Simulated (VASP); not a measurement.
# GeS in VASP: a series of runs

GeS is run at these levels: PBE+D3(BJ); tasks: single point.

All numbers are computed with VASP 6.6.1; they aren't measurements. Logs are shortened: lines on timing, memory, paths and dates and some standing lists are left out, and cuts for length are marked.

## (1) The cell of the first run

The cell holds a slab with vacuum, 12 atoms: a = 3.679 Å, b = 4.358 Å, c = 28.332 Å, α = 90.00°, β = 90.00°, γ = 90.00°.

## (2) Single point, PBE+D3(BJ)

Contents of INCAR:

```
SYSTEM = GeS
ALGO = Normal
DIPOL = 0.5 0.5 0.500
EDIFF = 1E-6
ENCUT = 410
GGA = PE
GGA_COMPAT = .FALSE.
IDIPOL = 3
ISIF = 2
ISMEAR = 0
IVDW = 12
LASPH = .TRUE.
LCHARG = .FALSE.
LDIPOL = .TRUE.
LREAL = .FALSE.
LWAVE = .FALSE.
NBANDS = 72
NELM = 120
NELMDL = -8
PREC = Accurate
SIGMA = 0.05
```

Contents of KPOINTS:

```
k-points
0
G
  7 6 1
  0 0 0
```

Contents of POSCAR:

```
GeS
1.0
    3.6793767022      0.0000000000      0.0000000000
    0.0000000000      4.3580862065      0.0000000000
    0.0000000000      0.0000000000     28.3320346697
Ge S
6 6
Direct
    0.7500000000      0.8647594186      0.2647180158
    0.2500000000      0.3647594186      0.3591594865
    0.7500000000      0.6352405814      0.4527792646
    0.2500000000      0.1352405814      0.5472207354
    0.7500000000      0.8647594186      0.6408405135
    0.2500000000      0.3647594186      0.7352819842
    0.2500000000      0.4949234733      0.2745542772
    0.7500000000      0.9949234733      0.3493232250
    0.2500000000      0.0050765267      0.4626155261
    0.7500000000      0.5050765267      0.5373844739
    0.2500000000      0.4949234733      0.6506767750
    0.7500000000      0.9949234733      0.7254457228
```

Potentials or basis: VASP PAW PBE potentials, release 64 (Ge_d, S).

Started as:

```sh
> cat potpaw_PBE.64/Ge_d/POTCAR potpaw_PBE.64/S/POTCAR > POTCAR
> mpirun -np 1 vasp_std > vasp.out
```

OUTCAR:

```text
SYSTEM = GeS
   EDIFF = 1E-6
   ENCUT = 410
   GGA = PE
   ISIF = 2
   ISMEAR = 0
   IVDW = 12
   LASPH = .TRUE.
   LREAL = .FALSE.
   NELM = 120
   NELMDL = -8
   PREC = Accurate
 IVDW          = 12

 ion  position               nearest neighbor table
   1  0.750  0.865  0.265-   7 2.46   7 2.46   8 2.46
   2  0.250  0.365  0.359-   8 2.46   8 2.46   7 2.46
   3  0.750  0.635  0.453-   9 2.46   9 2.46  10 2.46
   4  0.250  0.135  0.547-  10 2.46  10 2.46   9 2.46
   5  0.750  0.865  0.641-  11 2.46  11 2.46  12 2.46
   6  0.250  0.365  0.735-  12 2.46  12 2.46  11 2.46
   7  0.250  0.495  0.275-   1 2.46   1 2.46   2 2.46
   8  0.750  0.995  0.349-   2 2.46   2 2.46   1 2.46
   9  0.250  0.005  0.463-   3 2.46   3 2.46   4 2.46
  10  0.750  0.505  0.537-   4 2.46   4 2.46   3 2.46
  11  0.250  0.495  0.651-   5 2.46   5 2.46   6 2.46
  12  0.750  0.995  0.725-   6 2.46   6 2.46   5 2.46

  LATTYP: Found a simple orthorhombic cell.
 ALAT       =     3.6793767022
 B/A-ratio  =     1.1844631739
 C/A-ratio  =     7.7002266859

  Lattice vectors:

 A1 = (   3.6793767022,   0.0000000000,   0.0000000000)
 A2 = (   0.0000000000,   4.3580862065,   0.0000000000)
 A3 = (   0.0000000000,   0.0000000000,  28.3320346697)

Analysis of symmetry for initial positions (statically):
=====================================================================
 Subroutine PRICEL returns:
 Original cell was already a primitive cell.

 Routine SETGRP: Setting up the symmetry group for a
 simple orthorhombic supercell.

 Subroutine GETGRP returns: Found  4 space group operations
 (whereof  1 operations were pure point group operations)
 out of a pool of  8 trial point group operations.

The static configuration has the point symmetry C_1 .
 The point group associated with its full space group is C_2v.

Analysis of symmetry for dynamics (positions and initial velocities):
=====================================================================
 Subroutine PRICEL returns:
 Original cell was already a primitive cell.

 Routine SETGRP: Setting up the symmetry group for a
 simple orthorhombic supercell.

 Subroutine GETGRP returns: Found  4 space group operations
 (whereof  1 operations were pure point group operations)
 out of a pool of  8 trial point group operations.

The dynamic configuration has the point symmetry C_1 .
 The point group associated with its full space group is C_2v.

 Subroutine INISYM returns: Found  4 space group operations
 (whereof  1 operations are pure point group operations),
 and found     1 'primitive' translations

----------------------------------------------------------------------------------------

                                     Primitive cell

  volume of cell :     454.3053

  direct lattice vectors                    reciprocal lattice vectors
     3.679376702  0.000000000  0.000000000     0.271785164  0.000000000  0.000000000
     0.000000000  4.358086207  0.000000000     0.000000000  0.229458517  0.000000000
     0.000000000  0.000000000 28.332034670     0.000000000  0.000000000  0.035295735

  length of vectors
     3.679376702  4.358086207 28.332034670     0.271785164  0.229458517  0.035295735

  position of ions in fractional coordinates (direct lattice)
     0.750000000  0.864759419  0.264718016
     0.250000000  0.364759419  0.359159486
     0.750000000  0.635240581  0.452779265
     0.250000000  0.135240581  0.547220735
     0.750000000  0.864759419  0.640840514
     0.250000000  0.364759419  0.735281984
     0.250000000  0.494923473  0.274554277
     0.750000000  0.994923473  0.349323225
     0.250000000  0.005076527  0.462615526
     0.750000000  0.505076527  0.537384474
     0.250000000  0.494923473  0.650676775
     0.750000000  0.994923473  0.725445723

  ion indices of the primitive-cell ions
   primitive index   ion index
                 1           1
                 2           2
                 3           3
                 4           4
                 5           5
                 6           6
                 7           7
                 8           8
                 9           9
                10          10
                11          11
                12          12

----------------------------------------------------------------------------------------

 KPOINTS: k-points

Automatic generation of k-mesh.
 Grid dimensions read from file:
 generate k-points for:    7    6    1

 Generating k-lattice:

  Cartesian coordinates                     Fractional coordinates (reciprocal lattice)
     0.038826452  0.000000000  0.000000000     0.142857143  0.000000000  0.000000000
     0.000000000  0.038243086  0.000000000     0.000000000  0.166666667  0.000000000
     0.000000000  0.000000000  0.035295735     0.000000000  0.000000000  1.000000000

  Length of vectors
     0.038826452  0.038243086  0.035295735

  Shift w.r.t. Gamma in fractional coordinates (k-lattice)
     0.000000000  0.000000000  0.000000000

 Subroutine IBZKPT returns following result:
 ===========================================

 Found     16 irreducible k-points:

 Following reciprocal coordinates:
            Coordinates               Weight
  0.000000  0.000000  0.000000      1.000000
  0.142857  0.000000  0.000000      2.000000
  0.285714  0.000000  0.000000      2.000000
  0.428571  0.000000  0.000000      2.000000
  0.000000  0.166667  0.000000      2.000000
  0.142857  0.166667  0.000000      4.000000
[... 8 lines left out ...]
  0.285714  0.500000  0.000000      2.000000
  0.428571  0.500000  0.000000      2.000000
   k-points           NKPTS =     16   k-points in BZ     NKDIM =     16   number of bands    NBANDS=     72
   number of dos      NEDOS =    301   number of ions     NIONS =     12
   total plane-waves  NPLWV = 138240
   dimension x,y,z NGX =    24 NGY =   30 NGZ =  192
   dimension x,y,z NGXF=    48 NGYF=   60 NGZF=  384
   ions per type =               6   6
   NGX,Y,Z   is equivalent  to a cutoff of  10.84, 11.44, 11.27 a.u.
   NGXF,Y,Z  is equivalent  to a cutoff of  21.69, 22.89, 22.53 a.u.
 SYSTEM =  GeS
   PREC   = accura    normal or accurate (medium, high low for compatibility)
   ISTART =      0    job   : 0-new  1-cont  2-samecut
   ICHARG =      2    charge: 1-file 2-atom 10-const
   ISPIN  =      1    spin polarized calculation?
   LNONCOLLINEAR =      F non collinear calculations
   LSORBIT =      F    spin-orbit coupling
   LASPH  =      T    aspherical Exc in radial PAW
   ENCUT  =  410.0 eV  30.13 Ry    5.49 a.u.   6.07  7.20 46.78*2*pi/ulx,y,z
   NELM   =    120;   NELMIN=  2; NELMDL= -8     # of ELM steps
   EDIFF  = 0.1E-05   stopping-criterion for ELM
   LREAL  =      F    real-space projection
   EDIFFG = 0.1E-04   stopping-criterion for IOM
   NSW    =      0    number of steps for IOM
   IBRION =     -1    ionic relax: 0-MD 1-quasi-New 2-CG
   NFREE  =      0    steps in history (QN), initial steepest desc. (CG)
   ISIF   =      2    stress and relaxation
   ISYM   =      2    0-nonsym 1-usesym 2-fastsym
   POTIM  = 0.5000    time-step for ionic-motion
   TEBEG  =    0.0;   TEEND  =   0.0 temperature during run
   PSTRESS=    0.0 pullay stress
   NELECT =     120.0000    total number of electrons
   NUPDOWN=      -1.0000    fix difference up-down
   EMIN   =  10.00;   EMAX   =-10.00  energy-range for DOS
   EFERMI =   0.00;   METHOD = LEGACY
   ISMEAR =     0;   SIGMA  =   0.05  broadening in eV -4-tet -1-fermi 0-gaus
   EFERMI_NEDOS =   21; number of points for ismear=-14 and -15
   IALGO  =     38    algorithm
   IMIX   =      4    mixing-type and parameters
     AMIX     =   0.40;   BMIX     =  1.00
     AMIX_MAG =   1.60;   BMIX_MAG =  1.00
  volume/ion in A,a.u.               =      37.86       255.48
  Fermi-wavevector in a.u.,A,eV,Ry     =   1.050395  1.984959 15.011711  1.103330
  Thomas-Fermi vector in A             =   2.185396
   LORBIT       =      0    0 simple, 1 ext, 2 COOP (PROOUT), +10 PAW based schemes
   GGA     = PE    functional components
   LHFCALC =     F    Hartree Fock is set to
   AEXX    =    0.0000 exact exchange contribution
   IVDW    =    12    specifies the selected vdW correction
   LEPSILON=     F    determine dielectric tensor
   LRPA    =     F    only Hartree local field effects (RPA)
 non-spin polarized calculation
 Gauss-broadening in eV      SIGMA  =   0.05
  energy-cutoff  :      410.00
  volume of cell :      454.31
 maximum number of plane-waves:      8632
   NGX = 13   NGY = 15   NGZ = 93

 dipolmoment           0.000000      0.000000     -0.000000 electrons x Angstroem

 number of electron     119.9999911 magnetization

 dipolmoment           0.000000      0.000000      0.000000 electrons x Angstroem

 Free energy of the ion-electron system (eV)
  ---------------------------------------------------
  ext. energy  EPLUGINS =         0.00000000
  ---------------------------------------------------
  free energy    TOTEN  =       -54.81511765 eV

  energy without entropy =      -54.81511765  energy(sigma->0) =      -54.81511765

 E-fermi :   0.6666     XC(G=0):  -6.0109

 val. band max:        0.3939875240   @ k =   0.0000   0.0000   0.0000
 cond. band min:       1.7820328437   @ k =   0.0000   0.0000   0.0000
 fundamental gap:      1.3880453197
 Fermi energy:         0.6665852353

 k-point     1 :       0.0000    0.0000    0.0000
  band No.  band energies     occupation
      1     -23.9096      2.00000
      2     -23.9029      2.00000
      3     -23.9012      2.00000
      4     -23.8992      2.00000
      5     -23.8781      2.00000
      6     -23.8779      2.00000
[... 64 lines left out ...]
     71       4.7653      0.00000
     72       4.9942      0.00000

 k-point     2 :       0.1429    0.0000    0.0000
  band No.  band energies     occupation
      1     -23.9077      2.00000
      2     -23.9026      2.00000
      3     -23.9009      2.00000
      4     -23.8999      2.00000
      5     -23.8764      2.00000
      6     -23.8763      2.00000
[... 64 lines left out ...]
     71       4.4407      0.00000
     72       4.6293      0.00000

 k-point     3 :       0.2857    0.0000    0.0000
  band No.  band energies     occupation
      1     -23.9063      2.00000
      2     -23.9052      2.00000
      3     -23.8991      2.00000
      4     -23.8969      2.00000
      5     -23.8772      2.00000
      6     -23.8772      2.00000
[... 964 lines left out ...]
     71       5.0807      0.00000
     72       5.0807      0.00000

 k-point    16 :       0.4286    0.5000    0.0000
  band No.  band energies     occupation
      1     -23.9091      2.00000
      2     -23.9091      2.00000
      3     -23.8953      2.00000
      4     -23.8953      2.00000
      5     -23.8809      2.00000
      6     -23.8809      2.00000
[... 64 lines left out ...]
     71       5.3050      0.00000
     72       5.3050      0.00000

------------------------ aborting loop because EDIFF is reached ----------------------------------------

 vacuum level on the upper side and lower side of the slab       (xc-potential included)        -0.124        -0.124

 Edisp (eV)   -3.46727

 E8    (eV) :    -1.4438

  FORCE on cell =-STRESS in cart. coord.  units (eV):
  Direction    XX          YY          ZZ          XY          YZ          ZX
  --------------------------------------------------------------------------------------
  -------------------------------------------------------------------------------------
  Total      -1.14460    -0.74944    -1.63565     0.00000     0.00000     0.00000
  in kB      -4.03661    -2.64302    -5.76835     0.00000     0.00000     0.00000
  external pressure =       -4.15 kB  Pullay stress =        0.00 kB

 VOLUME and BASIS-vectors are now :
 -----------------------------------------------------------------------------
  energy-cutoff  :      410.00
  volume of cell :      454.31
      direct lattice vectors                 reciprocal lattice vectors
     3.679376702  0.000000000  0.000000000     0.271785164  0.000000000  0.000000000
     0.000000000  4.358086207  0.000000000     0.000000000  0.229458517  0.000000000
     0.000000000  0.000000000 28.332034670     0.000000000  0.000000000  0.035295735

 POSITION                                       TOTAL-FORCE (eV/Angst)
 -----------------------------------------------------------------------------------
      2.75953      3.76870      7.50000        -0.000000      0.042870      0.240626
      0.91984      1.58965     10.17572         0.000000      0.035510     -0.051539
      2.75953      2.76843     12.82816        -0.000000     -0.004097     -0.001825
      0.91984      0.58939     15.50388         0.000000     -0.004097      0.001825
      2.75953      3.76870     18.15632        -0.000000      0.035510      0.051539
      0.91984      1.58965     20.83203        -0.000000      0.042870     -0.240626
      0.91984      2.15692      7.77868        -0.000000     -0.005448     -0.008386
      2.75953      4.33596      9.89704        -0.000000     -0.064734     -0.167744
      0.91984      0.02212     13.10684         0.000000     -0.004101      0.001612
      2.75953      2.20117     15.22520         0.000000     -0.004101     -0.001612
      0.91984      2.15692     18.43500        -0.000000     -0.064734      0.167744
      2.75953      4.33596     20.55335        -0.000000     -0.005448      0.008386
 -----------------------------------------------------------------------------------
    total drift:                                0.000000     -0.003003     -0.000027

  FREE ENERGIE OF THE ION-ELECTRON SYSTEM (eV)
  ---------------------------------------------------
  free  energy   TOTEN  =       -58.2823874520 eV

  energy  without entropy=      -58.2823874520  energy(sigma->0) =      -58.28238745

 vacuum level on the upper side and lower side of the slab         5.170         5.170
```

Run time: 5.9 min. Hardware: 1 thread of Intel Xeon 6975P-C (Granite Rapids), shared host; peak memory 0.53 GiB.

What came out:

```yaml
Free_energy: -58.2824 eV
Largest_force: 0.244 eV/Å
Band_gap_on_the_k_mesh: 1.39 eV, direct
Dispersion_energy_per_atom: -0.289 eV
```

Forces in eV/Å, atoms in the order of the input:
```
Ge   0.000  0.043  0.241
Ge   0.000  0.036 -0.052
Ge   0.000 -0.004 -0.002
Ge   0.000 -0.004  0.002
Ge   0.000  0.036  0.052
Ge   0.000  0.043 -0.241
S    0.000 -0.005 -0.008
S    0.000 -0.065 -0.168
S    0.000 -0.004  0.002
S    0.000 -0.004 -0.002
S    0.000 -0.065  0.168
S    0.000 -0.005  0.008
```

## (3) Single point, PBE+D3(BJ)

Contents of INCAR:

```
  PREC = Accurate
  ENCUT = 410
  EDIFF = 1E-6
  ISMEAR = 0
  SIGMA = 0.05
  LREAL = F
  LASPH = T
  NELM = 120
  ALGO = Normal
  ISIF = 2
  LWAVE = F
  LCHARG = T
  LDIPOL = T
  IDIPOL = 3
  DIPOL = 0.5 0.5 0.500
  GGA = PE
  IVDW = 12
  LELF = T
  LVHAR = T
  LVACPOTAV = T
  NBANDS = 72
  GGA_COMPAT = F
  NELMDL = -8
```

Contents of KPOINTS:

```
regular mesh
0
Gamma
  7 6 1
```

Contents of POSCAR:

```
GeS
1.0
    3.6793767022      0.0000000000      0.0000000000
    0.0000000000      4.3580862065      0.0000000000
    0.0000000000      0.0000000000     28.3320346697
Ge S
6 6
Direct
    0.7500000000      0.8719709932      0.2663659207
    0.2500000000      0.3682707162      0.3586133619
    0.7500000000      0.6285503362      0.4528525508
    0.2500000000      0.1285274722      0.5471462332
    0.7500000000      0.8681657268      0.6413859116
    0.2500000000      0.3718439778      0.7336342202
    0.2500000000      0.4979913725      0.2745525189
    0.7500000000      0.9947737929      0.3496593839
    0.2500000000     -0.0016253259      0.4626681484
    0.7500000000      0.4983620322      0.5373316131
    0.2500000000      0.4946640148      0.6503415846
    0.7500000000      0.9978706749      0.7254485526
```

Potentials or basis: VASP PAW PBE potentials, release 64 (Ge_d, S).

Started as:

```sh
> cat potpaw_PBE.64/Ge_d/POTCAR potpaw_PBE.64/S/POTCAR > POTCAR
> mpirun -np 1 vasp_std > vasp.out
```

Wall time 6.3 min (1 thread of Intel Xeon 6975P-C (Granite Rapids), shared host); peak memory 0.52 GiB.

It converged, with:

| Quantity | Value |
| --- | --- |
| Free energy | -58.2956 eV |
| Largest force | 0.010 eV/Å |
| Band gap on the k mesh | 1.45 eV, direct |
| Dispersion energy per atom | -0.289 eV |

Forces in eV/Å, atoms in the order of the input:
```
Ge   0.000  0.003  0.004
Ge   0.000  0.010  0.001
Ge   0.000 -0.005  0.003
Ge   0.000 -0.005 -0.003
Ge   0.000  0.010 -0.001
Ge   0.000  0.003 -0.003
S    0.000 -0.004  0.000
S    0.000 -0.009  0.002
S    0.000  0.005 -0.002
S    0.000  0.005  0.002
S    0.000 -0.009 -0.002
S    0.000 -0.005  0.000
```

Levels at points of the mesh, in eV from the valence-band top:
```csv
k point,band 56,band 57,band 58,band 59,band 60,band 61,band 62,band 63,band 64,band 65
"(0.00, 0.00, 0.00)",-1.56,-1.25,-0.53,-0.20,0.00,1.45,2.21,2.67,2.74,2.83
"(0.00, 0.50, 0.00)",-0.73,-0.46,-0.46,-0.16,-0.16,1.81,1.81,2.22,2.22,2.55
```
